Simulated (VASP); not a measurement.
# Cs2SnW3 (P3m1) in VASP: a series of runs

Runs on Cs2SnW3. Level: PBE. Tasks: single point.

Everything below comes from runs of VASP 6.6.1. Logs are shortened: lines on timing, memory, paths and dates and some standing lists are left out, and cuts for length are marked.

### Step 1. The cell of the first run

Symmetry: P3m1, No. 156, trigonal system. Conventional cell: a = 4.913 Å, b = 4.913 Å, c = 7.321 Å, α = 90.00°, β = 90.00°, γ = 120.00°. Cs (site symmetry 3m) has 9 W at 3.13 to 3.97 Å and 3 Sn at 3.37 Å and 2 Cs at 3.52 to 3.80 Å within 4.1 Å. Cs (site symmetry 3m) has 9 W at 3.02 to 3.59 Å and 3 Sn at 3.46 Å and 2 Cs at 3.52 to 3.80 Å within 4.0 Å. Sn (site symmetry 3m) has 4 W at 2.99 to 3.15 Å and 6 Cs at 3.37 to 3.46 Å within 3.9 Å. Within 3.3 Å of W (site symmetry 3m) lie 1 W at 2.47 Å and 3 Sn at 2.99 Å and 3 Cs at 3.02 Å. W (site symmetry 3m) has 4 W at 2.47 to 2.94 Å and 3 Cs at 3.18 Å within 3.3 Å. Within 3.9 Å of W (site symmetry 3m) lie 3 W at 2.94 Å and 6 Cs at 3.13 to 3.59 Å and 1 Sn at 3.15 Å.

The cell was generated, and may not be a known phase.

### Step 2. Single point, PBE

INCAR

```
ALGO = Normal ; EDIFF = 1E-6
ENCUT = 500 ; GGA = PE
GGA_COMPAT = False ; ISIF = 2
ISMEAR = 0 ; LASPH = True
LCHARG = False ; LREAL = False
LWAVE = False ; NBANDS = 46
NELM = 120 ; PREC = Accurate
SIGMA = 0.2
```

KPOINTS

```
k-points
0
Gamma
  4 4 2
```

POSCAR

```
Cs2SnW3
1.0
    4.9128510301      0.0000000000      0.0000000000
   -2.4564255150      4.2546537970      0.0000000000
    0.0000000000      0.0000000000      7.3214209530
Cs Sn W
2 1 3
Direct
    0.6666666667      0.3333333333      0.7805332509
    0.6666666667      0.3333333333      0.2615814149
    0.0000000000      0.0000000000      0.5310682529
    0.3333333333      0.6666666667      0.4016558858
    0.3333333333      0.6666666667      0.0643969304
    0.0000000000      0.0000000000      0.9607642751
```

Potentials or basis: VASP PAW PBE potentials, release 64 (Cs_sv, Sn_d, W_sv).

Run with:

```
$ cat potpaw_PBE.64/Cs_sv/POTCAR potpaw_PBE.64/Sn_d/POTCAR potpaw_PBE.64/W_sv/POTCAR > POTCAR
$ mpirun -np 1 vasp_std > vasp.out
```

OUTCAR:

```text
EDIFF = 1E-6
   ENCUT = 500
   GGA = PE
   ISIF = 2
   ISMEAR = 0
   LASPH = True
   LREAL = False
   NELM = 120
   PREC = Accurate

 ion  position               nearest neighbor table
   1  0.667  0.333  0.781-   6 3.13   6 3.13   6 3.13   3 3.37   3 3.37   3 3.37
   2  0.667  0.333  0.262-   4 3.02   4 3.02   4 3.02   5 3.18   5 3.18   5 3.18   3 3.46   3 3.46
                             3 3.46
   3  0.000  0.000  0.531-   4 2.99   4 2.99   4 2.99   6 3.15   1 3.37   1 3.37   1 3.37   2 3.46
                             2 3.46   2 3.46
   4  0.333  0.667  0.402-   5 2.47   3 2.99   3 2.99   3 2.99   2 3.02   2 3.02   2 3.02
   5  0.333  0.667  0.064-   4 2.47   6 2.94   6 2.94   6 2.94   2 3.18   2 3.18   2 3.18
   6  0.000  0.000  0.961-   5 2.94   5 2.94   5 2.94   1 3.13   1 3.13   1 3.13   3 3.15

  LATTYP: Found a hexagonal cell.
 ALAT       =     4.9128510301
 C/A-ratio  =     1.4902590997

  Lattice vectors:

 A1 = (   4.9128510301,   0.0000000000,   0.0000000000)
 A2 = (  -2.4564255150,   4.2546537970,   0.0000000000)
 A3 = (   0.0000000000,   0.0000000000,   7.3214209530)

Analysis of symmetry for initial positions (statically):
=====================================================================
 Subroutine PRICEL returns:
 Original cell was already a primitive cell.

 Routine SETGRP: Setting up the symmetry group for a
 hexagonal supercell.

 Subroutine GETGRP returns: Found  6 space group operations
 (whereof  6 operations were pure point group operations)
 out of a pool of 24 trial point group operations.

The static configuration has the point symmetry C_3v.

Analysis of symmetry for dynamics (positions and initial velocities):
=====================================================================
 Subroutine PRICEL returns:
 Original cell was already a primitive cell.

 Routine SETGRP: Setting up the symmetry group for a
 hexagonal supercell.

 Subroutine GETGRP returns: Found  6 space group operations
 (whereof  6 operations were pure point group operations)
 out of a pool of 24 trial point group operations.

The dynamic configuration has the point symmetry C_3v.

 Subroutine INISYM returns: Found  6 space group operations
 (whereof  6 operations are pure point group operations),
 and found     1 'primitive' translations

----------------------------------------------------------------------------------------

                                     Primitive cell

  volume of cell :     153.0359

  direct lattice vectors                    reciprocal lattice vectors
     4.912851030  0.000000000  0.000000000     0.203547796  0.117518375  0.000000000
    -2.456425515  4.254653797  0.000000000     0.000000000  0.235036750  0.000000000
     0.000000000  0.000000000  7.321420953     0.000000000  0.000000000  0.136585508

  length of vectors
     4.912851030  4.912851030  7.321420953     0.235036750  0.235036750  0.136585508

  position of ions in fractional coordinates (direct lattice)
     0.666666667  0.333333333  0.780533251
     0.666666667  0.333333333  0.261581415
     0.000000000  0.000000000  0.531068253
     0.333333333  0.666666667  0.401655886
     0.333333333  0.666666667  0.064396930
     0.000000000  0.000000000  0.960764275

  ion indices of the primitive-cell ions
   primitive index   ion index
                 1           1
                 2           2
                 3           3
                 4           4
                 5           5
                 6           6

----------------------------------------------------------------------------------------

 KPOINTS: k-points

Automatic generation of k-mesh.
 Grid dimensions read from file:
 generate k-points for:    4    4    2

 Generating k-lattice:

  Cartesian coordinates                     Fractional coordinates (reciprocal lattice)
     0.050886949  0.029379594  0.000000000     0.250000000  0.000000000  0.000000000
     0.000000000  0.058759187  0.000000000     0.000000000  0.250000000  0.000000000
     0.000000000  0.000000000  0.068292754     0.000000000  0.000000000  0.500000000

  Length of vectors
     0.058759187  0.058759187  0.068292754

  Shift w.r.t. Gamma in fractional coordinates (k-lattice)
     0.000000000  0.000000000  0.000000000

 Subroutine IBZKPT returns following result:
 ===========================================

 Found      8 irreducible k-points:

 Following reciprocal coordinates:
            Coordinates               Weight
  0.000000  0.000000  0.000000      1.000000
  0.250000  0.000000  0.000000      6.000000
  0.500000  0.000000  0.000000      3.000000
  0.250000  0.250000  0.000000      6.000000
  0.000000  0.000000  0.500000      1.000000
  0.250000  0.000000  0.500000      6.000000
  0.500000  0.000000  0.500000      3.000000
  0.250000  0.250000  0.500000      6.000000
   k-points           NKPTS =      8   k-points in BZ     NKDIM =      8   number of bands    NBANDS=     46
   number of dos      NEDOS =    301   number of ions     NIONS =      6
   total plane-waves  NPLWV =  69984
   dimension x,y,z NGX =    36 NGY =   36 NGZ =   54
   dimension x,y,z NGXF=    72 NGYF=   72 NGZF=  108
   ions per type =               2   1   3
   NGX,Y,Z   is equivalent  to a cutoff of  12.18, 12.18, 12.26 a.u.
   NGXF,Y,Z  is equivalent  to a cutoff of  24.36, 24.36, 24.52 a.u.
 SYSTEM =  unknown system
   PREC   = accura    normal or accurate (medium, high low for compatibility)
   ISTART =      0    job   : 0-new  1-cont  2-samecut
   ICHARG =      2    charge: 1-file 2-atom 10-const
   ISPIN  =      1    spin polarized calculation?
   LNONCOLLINEAR =      F non collinear calculations
   LSORBIT =      F    spin-orbit coupling
   LASPH  =      T    aspherical Exc in radial PAW
   ENCUT  =  500.0 eV  36.75 Ry    6.06 a.u.   8.96  8.96 13.35*2*pi/ulx,y,z
   NELM   =    120;   NELMIN=  2; NELMDL= -5     # of ELM steps
   EDIFF  = 0.1E-05   stopping-criterion for ELM
   LREAL  =      F    real-space projection
[... 7 lines left out ...]
   TEBEG  =    0.0;   TEEND  =   0.0 temperature during run
   PSTRESS=    0.0 pullay stress
   NELECT =      74.0000    total number of electrons
   NUPDOWN=      -1.0000    fix difference up-down
   EMIN   =  10.00;   EMAX   =-10.00  energy-range for DOS
   EFERMI =   0.00;   METHOD = LEGACY
   ISMEAR =     0;   SIGMA  =   0.20  broadening in eV -4-tet -1-fermi 0-gaus
   EFERMI_NEDOS =   21; number of points for ismear=-14 and -15
   IALGO  =     38    algorithm
   IMIX   =      4    mixing-type and parameters
     AMIX     =   0.40;   BMIX     =  1.00
     AMIX_MAG =   1.60;   BMIX_MAG =  1.00
  volume/ion in A,a.u.               =      25.51       172.12
  Fermi-wavevector in a.u.,A,eV,Ry     =   1.284954  2.428211 22.464681  1.651107
  Thomas-Fermi vector in A             =   2.417117
   LORBIT       =      0    0 simple, 1 ext, 2 COOP (PROOUT), +10 PAW based schemes
   GGA     = PE    functional components
   LHFCALC =     F    Hartree Fock is set to
   AEXX    =    0.0000 exact exchange contribution
   IVDW    =     0    specifies the selected vdW correction
   LEPSILON=     F    determine dielectric tensor
   LRPA    =     F    only Hartree local field effects (RPA)
 non-spin polarized calculation
 Gauss-broadening in eV      SIGMA  =   0.20
  energy-cutoff  :      500.00
  volume of cell :      153.04
 maximum number of plane-waves:      3917
 NGX is ok and might be reduce to    36
   NGX = 17   NGY = 17   NGZ = 27

 number of electron      73.9999998 magnetization

 Free energy of the ion-electron system (eV)
  ---------------------------------------------------
  ext. energy  EPLUGINS =         0.00000000
  ---------------------------------------------------
  free energy    TOTEN  =       -32.95112155 eV

  energy without entropy =      -32.86912900  energy(sigma->0) =      -32.91012528

 E-fermi :   6.3842     XC(G=0): -10.8607

 val. band max:        6.3219548097   @ k =   0.2500   0.2500   0.5000
 cond. band min:       6.4033620680   @ k =   0.2500   0.0000   0.5000
 fundamental gap:      0.0814072583
 Fermi energy:         6.3842201663

 k-point     1 :       0.0000    0.0000    0.0000
  band No.  band energies     occupation
      1     -67.4305      2.00000
      2     -67.4140      2.00000
      3     -67.2876      2.00000
      4     -32.0368      2.00000
      5     -31.7396      2.00000
      6     -31.7396      2.00000
[... 38 lines left out ...]
     45       9.1324      0.00000
     46       9.5348      0.00000

 k-point     2 :       0.2500    0.0000    0.0000
  band No.  band energies     occupation
      1     -67.4282      2.00000
      2     -67.4154      2.00000
      3     -67.2884      2.00000
      4     -32.0383      2.00000
      5     -31.7462      2.00000
      6     -31.7443      2.00000
[... 38 lines left out ...]
     45       8.9111      0.00000
     46       9.3647      0.00000

 k-point     3 :       0.5000    0.0000    0.0000
  band No.  band energies     occupation
      1     -67.4252      2.00000
      2     -67.4177      2.00000
      3     -67.2893      2.00000
      4     -32.0397      2.00000
      5     -31.7505      2.00000
      6     -31.7493      2.00000
[... 38 lines left out ...]
     45       8.9688      0.00000
     46       9.3526      0.00000

 k-point     4 :       0.2500    0.2500    0.0000
  band No.  band energies     occupation
      1     -67.4252      2.00000
      2     -67.4177      2.00000
      3     -67.2893      2.00000
      4     -32.0397      2.00000
      5     -31.7541      2.00000
      6     -31.7477      2.00000
[... 38 lines left out ...]
     45       8.6584      0.00000
     46       9.1363      0.00000

 k-point     5 :       0.0000    0.0000    0.5000
  band No.  band energies     occupation
      1     -67.4305      2.00000
      2     -67.4140      2.00000
      3     -67.2876      2.00000
      4     -32.0364      2.00000
      5     -31.7395      2.00000
      6     -31.7395      2.00000
[... 38 lines left out ...]
     45       9.3398      0.00000
     46       9.3398      0.00000

 k-point     6 :       0.2500    0.0000    0.5000
  band No.  band energies     occupation
      1     -67.4283      2.00000
      2     -67.4154      2.00000
      3     -67.2884      2.00000
      4     -32.0379      2.00000
      5     -31.7464      2.00000
      6     -31.7442      2.00000
[... 38 lines left out ...]
     45       8.9983      0.00000
     46       9.3213      0.00000

 k-point     7 :       0.5000    0.0000    0.5000
  band No.  band energies     occupation
      1     -67.4252      2.00000
      2     -67.4177      2.00000
      3     -67.2893      2.00000
      4     -32.0393      2.00000
      5     -31.7508      2.00000
      6     -31.7492      2.00000
[... 38 lines left out ...]
     45       9.0404      0.00000
     46       9.5301      0.00000

 k-point     8 :       0.2500    0.2500    0.5000
  band No.  band energies     occupation
      1     -67.4252      2.00000
      2     -67.4177      2.00000
      3     -67.2893      2.00000
      4     -32.0393      2.00000
      5     -31.7540      2.00000
      6     -31.7479      2.00000
[... 38 lines left out ...]
     45       8.7914      0.00000
     46       9.2070      0.00000

------------------------ aborting loop because EDIFF is reached ----------------------------------------

  FORCE on cell =-STRESS in cart. coord.  units (eV):
  Direction    XX          YY          ZZ          XY          YZ          ZX
  --------------------------------------------------------------------------------------
  -------------------------------------------------------------------------------------
  Total        0.5879423      0.5879423      0.4004665      0.0000000      0.0000000      0.0000000
  in kB        6.1553403      6.1553403      4.1926017      0.0000000      0.0000000      0.0000000
  external PRESSURE =       5.5010941 kB  Pullay stress =       0.0000000 kB

 VOLUME and BASIS-vectors are now :
 -----------------------------------------------------------------------------
  energy-cutoff  :      500.00
  volume of cell :      153.04
      direct lattice vectors                 reciprocal lattice vectors
     4.912851030  0.000000000  0.000000000     0.203547796  0.117518375  0.000000000
    -2.456425515  4.254653797  0.000000000     0.000000000  0.235036750  0.000000000
     0.000000000  0.000000000  7.321420953     0.000000000  0.000000000  0.136585508

 POSITION                                       TOTAL-FORCE (eV/Angst)
 -----------------------------------------------------------------------------------
      2.45643      1.41822      5.71461        -0.000000     -0.000000     -0.063597
      2.45643      1.41822      1.91515        -0.000000      0.000000     -0.051383
      0.00000      0.00000      3.88817        -0.000000      0.000000      0.023246
     -0.00000      2.83644      2.94069        -0.000000     -0.000000      0.094420
     -0.00000      2.83644      0.47148         0.000000      0.000000     -0.102020
      0.00000      0.00000      7.03416         0.000000      0.000000      0.099335
 -----------------------------------------------------------------------------------
    total drift:                                0.000001     -0.000001      0.000109

  FREE ENERGIE OF THE ION-ELECTRON SYSTEM (eV)
  ---------------------------------------------------
  free  energy   TOTEN  =       -32.9511215509 eV

  energy  without entropy=      -32.8691290035  energy(sigma->0) =      -32.91012528
```

Wall time 81 s (1 thread of Intel Xeon (Emerald Rapids), shared host); peak memory 0.27 GiB.

Results:

- Free energy: -32.9511 eV
- Pressure: 0.6 GPa
- Largest force: 0.102 eV/Å
- Band gap on the k mesh: zero (bands 37 and 38 overlap by 0.52 eV)

Forces on the atoms (eV/Å):
```
Cs   0.000  0.000 -0.064
Cs   0.000  0.000 -0.051
Sn   0.000  0.000  0.023
W    0.000  0.000  0.094
W    0.000  0.000 -0.102
W    0.000  0.000  0.099
```

Stress tensor (GPa, compression positive):
```
0.62 0.00 0.00
0.00 0.62 0.00
0.00 0.00 0.42
```

Levels at points of the mesh, in eV from the Fermi level:
```csv
k point,band 33,band 34,band 35,band 36,band 37,band 38,band 39,band 40,band 41,band 42
"(0.00, 0.00, 0.00)",-1.95,-0.91,-0.91,-0.46,-0.46,-0.37,0.54,0.54,1.66,1.66
"(0.50, 0.00, 0.00)",-1.32,-1.31,-0.92,-0.42,-0.25,0.23,0.50,0.87,1.28,1.39
"(0.00, 0.00, 0.50)",-1.40,-0.97,-0.97,-0.82,-0.82,0.35,0.40,0.40,1.82,2.09
"(0.50, 0.00, 0.50)",-1.42,-1.11,-0.97,-0.39,0.15,0.19,0.21,0.51,1.39,1.49
```

Caveat: the k points lie up to 0.43 Å⁻¹ apart, too coarse for converged energies and pressures of a metal; spin-orbit coupling is left out, which moves the levels of the heavy elements.

### Step 3. Single point, PBE

This run uses another cell than the first one, of 25.57 Å³/atom.

INCAR

```
  ALGO = Normal
  EDIFF = 1E-6
  ENCUT = 500
  GGA = PE
  GGA_COMPAT = F
  ISIF = 2
  ISMEAR = 0
  LASPH = T
  LCHARG = F
  LREAL = F
  LWAVE = F
  NBANDS = 46
  NELM = 120
  PREC = Accurate
  SIGMA = 0.2
```

KPOINTS is that of step 2.

POSCAR

```
Cs2SnW3
1.0
    4.9088514592     -0.0000000027      0.0000000000
   -2.4544257273      4.2511900684      0.0000000000
    0.0000000000      0.0000000000      7.3521757982
Cs Sn W
2 1 3
Direct
    0.0000000000      0.0000000000      0.7809034365
    0.0000000000      0.0000000000      0.2604151499
    0.3333333333      0.6666666667      0.5303352084
    0.6666666667      0.3333333333      0.4007791559
    0.6666666667      0.3333333333      0.0648252062
    0.3333333333      0.6666666667      0.9627418531
```

Potentials or basis: VASP PAW PBE potentials, release 64 (Cs_sv, Sn_d, W_sv).

Run with:

```
$ cat potpaw_PBE.64/Cs_sv/POTCAR potpaw_PBE.64/Sn_d/POTCAR potpaw_PBE.64/W_sv/POTCAR > POTCAR
$ mpirun -np 1 vasp_std > vasp.out
```

OUTCAR:

```text
EDIFF = 1E-6
   ENCUT = 500
   GGA = PE
   ISIF = 2
   ISMEAR = 0
   LASPH = T
   LREAL = F
   NELM = 120
   PREC = Accurate

 ion  position               nearest neighbor table
   1  0.000  0.000  0.781-   6 3.13   6 3.13   6 3.13   3 3.38   3 3.38   3 3.38
   2  0.000  0.000  0.260-   4 3.02   4 3.02   4 3.02   5 3.18   5 3.18   5 3.18   3 3.46   3 3.46
                             3 3.46
   3  0.333  0.667  0.530-   4 2.99   4 2.99   4 2.99   6 3.18   1 3.38   1 3.38   1 3.38   2 3.46
                             2 3.46   2 3.46
   4  0.667  0.333  0.401-   5 2.47   3 2.99   3 2.99   3 2.99   2 3.02   2 3.02   2 3.02
[... 584 lines left out ...]
  Total        0.5668341      0.5668341      0.2750468     -0.0000000     -0.0000000     -0.0000000
  in kB        5.9191625      5.9191625      2.8721750     -0.0000000     -0.0000000     -0.0000000
  external PRESSURE =       4.9035000 kB  Pullay stress =       0.0000000 kB

 VOLUME and BASIS-vectors are now :
 -----------------------------------------------------------------------------
  energy-cutoff  :      500.00
  volume of cell :      153.43
      direct lattice vectors                 reciprocal lattice vectors
     4.908851459 -0.000000003  0.000000000     0.203713640  0.117614125  0.000000000
    -2.454425727  4.251190068  0.000000000     0.000000000  0.235228250  0.000000000
     0.000000000  0.000000000  7.352175798     0.000000000  0.000000000  0.136014158

 POSITION                                       TOTAL-FORCE (eV/Angst)
 -----------------------------------------------------------------------------------
      0.00000      0.00000      5.74134         0.000000      0.000000     -0.073117
      0.00000      0.00000      1.91462         0.000000     -0.000000     -0.010428
      0.00000      2.83413      3.89912         0.000000     -0.000000      0.032135
      2.45443      1.41706      2.94660         0.000000     -0.000000      0.121293
      2.45443      1.41706      0.47661        -0.000000      0.000000     -0.089536
      0.00000      2.83413      7.07825         0.000000     -0.000000      0.019654
 -----------------------------------------------------------------------------------
    total drift:                                0.000000     -0.000000      0.000032

  FREE ENERGIE OF THE ION-ELECTRON SYSTEM (eV)
  ---------------------------------------------------
  free  energy   TOTEN  =       -32.9514388654 eV

  energy  without entropy=      -32.8682716917  energy(sigma->0) =      -32.90985528
```

Run time: 81 s. Hardware: 1 thread of Intel Xeon (Emerald Rapids), shared host; peak memory 0.26 GiB.

What came out:

```yaml
Free_energy: -32.9514 eV
Pressure: 0.5 GPa
Largest_force: 0.121 eV/Å
Band_gap_on_the_k_mesh: zero (bands 37 and 38 overlap by 0.54 eV)
```

Forces on the atoms (eV/Å):
```
Cs   0.000  0.000 -0.073
Cs   0.000  0.000 -0.010
Sn   0.000  0.000  0.032
W    0.000  0.000  0.121
W    0.000  0.000 -0.090
W    0.000  0.000  0.020
```

Caveat: the k points lie up to 0.43 Å⁻¹ apart, too coarse for converged energies and pressures of a metal; spin-orbit coupling is left out, which moves the levels of the heavy elements.

The gap in the log of VASP goes by the Fermi energy; the results here count the filled bands.